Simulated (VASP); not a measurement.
## Si15SnC15 (a cell with a defect): single point with LDA

The system is Si15SnC15 (a cell with a defect).

```
Si Sn C
1.0
    -4.37971    4.37971   -4.37971
     4.37971    4.37971    4.37971
     4.37971   -4.37971   -4.37971
Si Sn C
15 1 15
Direct
  0.01410 0.01350 0.76796
  0.98549 0.22208 0.47710
  0.00150 0.49067 0.25142
  0.99702 0.75932 0.02569
  0.22272 0.98499 0.47715
  0.24866 0.51162 0.99081
  0.25735 0.75675 0.75143
  0.49123 0.00089 0.25142
  0.51220 0.24806 0.99081
  0.49766 0.49706 0.73490
  0.50929 0.77228 0.51205
  0.75986 0.99643 0.02574
  0.75735 0.25677 0.75144
  0.77286 0.50869 0.51205
  0.73922 0.73860 0.25140
  0.28509 0.28446 0.25173
  0.00435 0.25273 0.74289
  0.01938 0.49331 0.50501
  0.97907 0.71815 0.25141
  0.25332 0.00375 0.74289
  0.05511 0.05461 0.25153
  0.26051 0.54715 0.25143
  0.24032 0.76519 0.99782
  0.49392 0.01881 0.50504
  0.54777 0.25990 0.25143
  0.49548 0.49488 0.99076
  0.51292 0.76132 0.75998
  0.71865 0.97840 0.25140
  0.76578 0.23973 0.99785
  0.76191 0.51233 0.75998
  0.75611 0.75551 0.51202
```

```yaml
Program: VASP 6.6.1
Task: single point
Functional: LDA
Potentials_or_basis: VASP PAW LDA potentials, release 64 (Si, Sn_d, C)
Cutoff: 520 eV
k_mesh: 1 × 1 × 1, shifted
Occupations: fermi-dirac, width 0.01 eV
Spin: no spin polarisation
```

```json
{"Pressure": "-2.5 GPa", "Largest force": "0.199 eV/Å", "Band gap on the k mesh": "1.72 eV"}
```

Forces on the atoms (eV/Å):
```
Si  -0.085  0.123  0.085
Si   0.042 -0.090  0.107
Si   0.035  0.047  0.040
Si  -0.045 -0.092 -0.106
Si  -0.108 -0.091 -0.044
Si   0.026 -0.023 -0.013
Si  -0.001  0.006 -0.001
Si  -0.038  0.045 -0.033
Si   0.012 -0.021 -0.028
Si   0.086  0.125 -0.085
Si  -0.014 -0.022  0.028
Si   0.103 -0.089  0.045
Si   0.000  0.006 -0.001
Si  -0.027 -0.020  0.013
Si   0.001 -0.010 -0.001
Sn   0.003 -0.001  0.005
C    0.005 -0.003 -0.002
C   -0.009  0.003  0.038
C    0.000  0.039  0.003
C    0.003 -0.001 -0.004
C    0.006  0.199 -0.013
C   -0.112 -0.108 -0.111
C    0.011  0.006 -0.036
C   -0.040  0.004  0.010
C    0.114 -0.106  0.114
C    0.015  0.008 -0.009
C    0.000 -0.003 -0.002
C   -0.006  0.045 -0.006
C    0.037  0.009 -0.008
C    0.000  0.000 -0.002
C   -0.015  0.013  0.017
```

Stress tensor (GPa, compression positive):
```
-7.81  0.00  3.49
 0.00  8.09 -0.02
 3.49 -0.02 -7.81
```

Levels at points of the mesh, in eV from the valence-band top:
| k point | band 64 | band 65 | band 66 | band 67 | band 68 | band 69 | band 70 | band 71 |
| --- | --- | --- | --- | --- | --- | --- | --- | --- |
| (0.25, 0.25, 0.25) | -0.78 | -0.76 | -0.49 | 0.00 | 1.72 | 1.89 | 2.03 | 2.69 |

Wall time 83 s on 1 thread of Intel Xeon 8481C, with other jobs on the host, peak memory 0.33 GiB.

Caveat: the k points lie up to 1.01 Å⁻¹ apart, too coarse for converged energies, forces and pressures; spin-orbit coupling is left out, which moves the levels of the heavy elements.
